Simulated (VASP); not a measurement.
# BaTiO3 (Pm-3m) in VASP: a series of runs, part 2 of 2

VASP 6.6.1. Earlier steps stand in the parts before.

### Step 4. Single point, PBEsol (12.76 Å³/atom)

This run uses another cell than the first one, of 12.76 Å³/atom.

Input file INCAR:

```
ALGO     = Normal         # electronic algorithm
EDIFF    = 1E-6           # SCF threshold, eV
ENCUT    = 600            # plane-wave cutoff, eV
GGA      = PS             # functional
GGA_COMPAT= False        
ISIF     = 2              # what is computed and relaxed
ISMEAR   = 0              # smearing method
LASPH    = True           # aspherical terms in the spheres
LCHARG   = False          # write CHGCAR
LREAL    = False          # projectors in reciprocal space
LWAVE    = False          # write WAVECAR
NBANDS   = 28             # bands
NELM     = 120            # most SCF steps
PREC     = Accurate       # precision mode
SIGMA    = 0.01           # smearing width, eV
```

Input file KPOINTS:

```
k-points
0
Gamma
  8 8 8
```

Input file POSCAR:

```
BaTiO3
1.0
    3.9961593719      0.0000000000      0.0000000000
    0.0000000000      3.9961593719      0.0000000000
    0.0000000000      0.0000000000      3.9961593719
Ba Ti O
1 1 3
Direct
    0.5000000000      0.5000000000      0.5000000000
    0.0000000000      0.0000000000      0.0000000000
    0.5000000000      0.0000000000      0.0000000000
    0.0000000000      0.5000000000      0.0000000000
    0.0000000000      0.0000000000      0.5000000000
```

Potentials or basis: VASP PAW PBE potentials, release 64 (Ba_sv, Ti_sv, O).

Command:

```console
$ cat potpaw_PBE.64/Ba_sv/POTCAR potpaw_PBE.64/Ti_sv/POTCAR potpaw_PBE.64/O/POTCAR > POTCAR
$ mpirun -np 1 vasp_std > vasp.out
```

OUTCAR:

```text
EDIFF = 1E-6
   ENCUT = 600
   GGA = PS
   ISIF = 2
   ISMEAR = 0
   LASPH = True
   LREAL = False
   NELM = 120
   PREC = Accurate

 ion  position               nearest neighbor table
   1  0.500  0.500  0.500-   3 2.83   4 2.83   5 2.83   3 2.83   4 2.83   3 2.83   5 2.83   3 2.83
                             4 2.83   5 2.83   4 2.83   5 2.83   2 3.46   2 3.46   2 3.46   2 3.46
   2  0.000  0.000  0.000-   3 2.00   4 2.00   5 2.00   5 2.00   4 2.00   3 2.00   1 3.46   1 3.46
                             1 3.46   1 3.46   1 3.46   1 3.46   1 3.46   1 3.46
   3  0.500  0.000  0.000-   2 2.00   2 2.00   1 2.83   1 2.83   1 2.83   1 2.83
   4  0.000  0.500  0.000-   2 2.00   2 2.00   1 2.83   1 2.83   1 2.83   1 2.83
   5  0.000  0.000  0.500-   2 2.00   2 2.00   1 2.83   1 2.83   1 2.83   1 2.83

  LATTYP: Found a simple cubic cell.
 ALAT       =     3.9961593719

  Lattice vectors:

 A1 = (   3.9961593719,   0.0000000000,   0.0000000000)
 A2 = (   0.0000000000,   3.9961593719,   0.0000000000)
 A3 = (   0.0000000000,   0.0000000000,   3.9961593719)

Analysis of symmetry for initial positions (statically):
[... 184 lines left out ...]
 fundamental gap:      1.7094061974
 Fermi energy:         3.8717410033

 k-point     1 :       0.0000    0.0000    0.0000
  band No.  band energies     occupation
      1     -52.6235      2.00000
      2     -28.9503      2.00000
      3     -28.9503      2.00000
      4     -28.9503      2.00000
      5     -21.0206      2.00000
      6     -13.1007      2.00000
[... 733 lines left out ...]
     27      11.8844      0.00000
     28      12.7161      0.00000

 [... further k-points ...]

------------------------ aborting loop because EDIFF is reached ----------------------------------------

  FORCE on cell =-STRESS in cart. coord.  units (eV):
  Direction    XX          YY          ZZ          XY          YZ          ZX
  --------------------------------------------------------------------------------------
  -------------------------------------------------------------------------------------
  Total       -0.6764487     -0.6764487     -0.6764487      0.0000000      0.0000000     -0.0000000
  in kB      -16.9831033    -16.9831033    -16.9831033      0.0000000      0.0000000     -0.0000000
  external PRESSURE =     -16.9831033 kB  Pullay stress =       0.0000000 kB

 VOLUME and BASIS-vectors are now :
 -----------------------------------------------------------------------------
  energy-cutoff  :      600.00
  volume of cell :       63.82
      direct lattice vectors                 reciprocal lattice vectors
     3.996159372  0.000000000  0.000000000     0.250240270  0.000000000  0.000000000
     0.000000000  3.996159372  0.000000000     0.000000000  0.250240270  0.000000000
     0.000000000  0.000000000  3.996159372     0.000000000  0.000000000  0.250240270

 POSITION                                       TOTAL-FORCE (eV/Angst)
 -----------------------------------------------------------------------------------
      1.99808      1.99808      1.99808         0.000000      0.000000      0.000000
      0.00000      0.00000      0.00000         0.000000      0.000000      0.000000
      1.99808      0.00000      0.00000         0.000000      0.000000      0.000000
      0.00000      1.99808      0.00000         0.000000      0.000000      0.000000
      0.00000      0.00000      1.99808         0.000000      0.000000      0.000000
 -----------------------------------------------------------------------------------
    total drift:                                0.000000      0.000000     -0.000000

  FREE ENERGIE OF THE ION-ELECTRON SYSTEM (eV)
  ---------------------------------------------------
  free  energy   TOTEN  =       -41.9851420066 eV

  energy  without entropy=      -41.9851420066  energy(sigma->0) =      -41.98514201
```

Run time: 1.8 min. Hardware: 1 thread of Intel Xeon 8259CL, shared host; peak memory 0.23 GiB.

Results:

* Free energy: -41.9851 eV
* Pressure: -1.7 GPa
* Band gap on the k mesh: 1.71 eV (least direct gap 1.85 eV)

Levels at points of the mesh, in eV from the valence-band top:
```
           k point  band 17  band 18  band 19  band 20  band 21  band 22  band 23  band 24
(0.00, 0.00, 0.00)    -1.12    -0.14    -0.14    -0.14     1.71     1.71     1.71     3.97
(0.50, 0.00, 0.00)    -1.86    -1.86    -0.72    -0.72     1.88     3.51     3.51     3.98
(0.50, 0.50, 0.00)    -1.74    -0.87    -0.87    -0.09     3.52     3.52     3.93     4.82
(0.50, 0.50, 0.50)    -2.42     0.00     0.00     0.00     4.20     4.20     4.20     6.65
```

Caveat: the PAW data sets were made with another functional, which shifts forces and pressure a little; spin-orbit coupling is left out, which moves the levels of the heavy elements.

### Step 5. Relaxation of cell and atoms, PBEsol

This run uses another cell than the first one, of 12.86 Å³/atom.

Input file INCAR:

```
PREC = Accurate ; ENCUT = 600
EDIFF = 1E-7 ; ISMEAR = 0
SIGMA = 0.02 ; LREAL = F
LASPH = T ; NELM = 120
ALGO = Normal ; ISIF = 3
LWAVE = F ; LCHARG = F
GGA = PS ; IBRION = 2
NSW = 100 ; EDIFFG = -0.002
GGA_COMPAT = F ; NELMIN = 4
```

Input file KPOINTS:

```
regular mesh
0
Gamma
  8 8 8
```

Changes to POSCAR since step 4:

```diff
@@ -2,5 +2,5 @@
 1.0
-    3.9961593719      0.0000000000      0.0000000000
-    0.0000000000      3.9961593719      0.0000000000
-    0.0000000000      0.0000000000      3.9961593719
+    4.0060000000      0.0000000000      0.0000000000
+    0.0000000000      4.0060000000      0.0000000000
+    0.0000000000      0.0000000000      4.0060000000
 Ba Ti O
```

Command:

```console
$ cat potpaw_PBE.64/Ba_sv/POTCAR potpaw_PBE.64/Ti_sv/POTCAR potpaw_PBE.64/O/POTCAR > POTCAR
$ mpirun -np 1 vasp_std > vasp.out
```

It took 4.1 min on 1 thread of Intel Xeon 8259CL, shared host; peak memory 0.24 GiB.

Results (log left out):

- Free energy: -41.9894 eV
- Relaxed volume: 12.64 Å³/atom
- Relaxed cell: a = 3.983 Å, b = 3.983 Å, c = 3.983 Å, α = 90.00°, β = 90.00°, γ = 90.00°
- Space group after relaxing (to 0.1 Å): Pm-3m (No. 221)
- Energy gained by relaxing: 2.1 meV/atom
- Ionic steps: 3
- Pressure after relaxing: 0.0 GPa
- Band gap on the k mesh: 1.73 eV (least direct gap 1.86 eV)

Step by step:
```csv
step,energy change (eV),largest force (eV/Å),pressure (GPa),volume (Å³)
1,0.0000,0.0000,-2.94,64.29
2,0.0001,0.0000,3.16,62.12
3,-0.0103,0.0000,0.00,63.19
```

Final structure:
```yaml
crystal:
  lattice:
    - [3.98308, 0.00000, 0.00000]
    - [0.00000, 3.98308, 0.00000]
    - [0.00000, 0.00000, 3.98308]
  atoms:
    - { symbol: Ba, position: [0.50000, 0.50000, 0.50000] }
    - { symbol: Ti, position: [0.00000, 0.00000, 0.00000] }
    - { symbol: O, position: [0.50000, 0.00000, 0.00000] }
    - { symbol: O, position: [0.00000, 0.50000, 0.00000] }
    - { symbol: O, position: [0.00000, 0.00000, 0.50000] }
```

Levels at points of the mesh, in eV from the valence-band top:
```tsv
k point	band 18	band 19	band 20	band 21	band 22	band 23
(0.00, 0.00, 0.00)	-0.13	-0.13	-0.13	1.73	1.73	1.73
(0.50, 0.00, 0.00)	-1.87	-0.72	-0.72	1.90	3.56	3.56
(0.50, 0.50, 0.00)	-0.87	-0.87	-0.09	3.57	3.57	3.99
(0.50, 0.50, 0.50)	0.00	0.00	0.00	4.26	4.26	4.26
```

Caveat: the PAW data sets were made with another functional, which shifts forces and pressure a little; spin-orbit coupling is left out, which moves the levels of the heavy elements.

### Step 6. The runs side by side

```tsv
task	cell	smearing	gap on the mesh (eV)	pressure (GPa)
single point	a = 3.943 Å, 5 atoms	gaussian 0.01 eV	1.78	5.8
single point	a = 3.970 Å, 5 atoms	gaussian 0.02 eV	1.75	1.9
single point	a = 3.996 Å, 5 atoms	gaussian 0.01 eV	1.71	-1.7
relaxation of cell and atoms	relaxed from a = 4.006 Å, 5 atoms	gaussian 0.02 eV	1.73	0.0
```

Alike in all rows: level PBEsol; potentials or basis VASP PAW PBE potentials, release 64 (Ba_sv, Ti_sv, O); no spin polarisation; k mesh 8 × 8 × 8; cutoff (eV) 600.

Caveats: the PAW data sets were made with another functional, which shifts forces and pressure a little; spin-orbit coupling is left out, which moves the levels of the heavy elements; the cell stands under pressure (at least some runs).

Absolute energies hang on the potentials; compare differences alone.
